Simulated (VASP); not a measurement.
A run of VASP 6.6.1 is set up as follows.

INCAR

```
  PREC = Accurate
  ENCUT = 520
  EDIFF = 1E-6
  ISMEAR = -1
  SIGMA = 0.01
  LREAL = F
  LASPH = T
  NELM = 120
  ALGO = Normal
  ISIF = 2
  LWAVE = F
  LCHARG = F
  GGA = CA
  NBANDS = 104
  NELECT = 172.0
  GGA_COMPAT = F
```

The input KPOINTS:

```
Automatic mesh
0
Gamma
  1 1 1
  0.25 0.25 0.25
```

The input POSCAR:

```
Hf7InO15
1.0
    0.0000000000      5.0697034800      5.1017273300
    5.2943205200      0.0000000000      5.1017273300
    5.2943205200      5.0697034800      0.0000000000
Hf In O
7 1 15
Direct
    0.2388675700      0.0031330900      0.0297820900
    0.2604647600      0.4778130600      0.9940205600
    0.7770758800      0.9706946900      0.4938534100
    0.2242782000      0.0214341100      0.5075621800
    0.7227230900      0.5102206900     -0.0039436200
    0.2522827300      0.4922079300      0.4735286900
    0.7526644900      1.0185896400      0.9607104200
    0.7344665400      0.4995045400      0.5346782600
    0.0266566100      0.3413211000      0.0498429100
    0.5531551300      0.8413677400      0.5067830200
    0.3941078600      0.4762597000      0.6640972000
    0.9071173800      0.9756348500      0.1597737400
    0.1128156400      0.3808074900      0.3485966700
    0.6278966500      0.8592814100      0.8821461800
    0.3460860200      0.6498906100      0.1131443300
    0.8457900800      0.1469711100      0.6132025400
    0.1297942100      0.8611593400      0.4066776500
    0.6236645200      0.3591366800      0.9096915000
    0.4045075100      0.0829931700      0.1419994800
    0.9050120000      0.5850495100      0.6502008000
    0.2303798500      0.1507994600      0.7082295700
    0.0696789200      0.7918475800      0.8567756000
    0.5931821800      0.2966942400      0.3403896900
```

Potentials or basis: VASP PAW LDA potentials, release 64 (Hf_pv, In_d, O).

The run is started by

```bash
$ cat potpaw_LDA.64/Hf_pv/POTCAR potpaw_LDA.64/In_d/POTCAR potpaw_LDA.64/O/POTCAR > POTCAR
$ mpirun -np 1 vasp_std > vasp.out
```

(1) Predict the largest force.

Answers

(1) 0.522 eV/Å.

Caveat: the cell carries a net charge on a neutralising background, which shifts energy and pressure.

Run time: the LDA single point behind this (23 atoms in its input) took 4.1 min on one MPI rank of Intel Xeon 8481C. The host was shared with other jobs, which can slow a run.
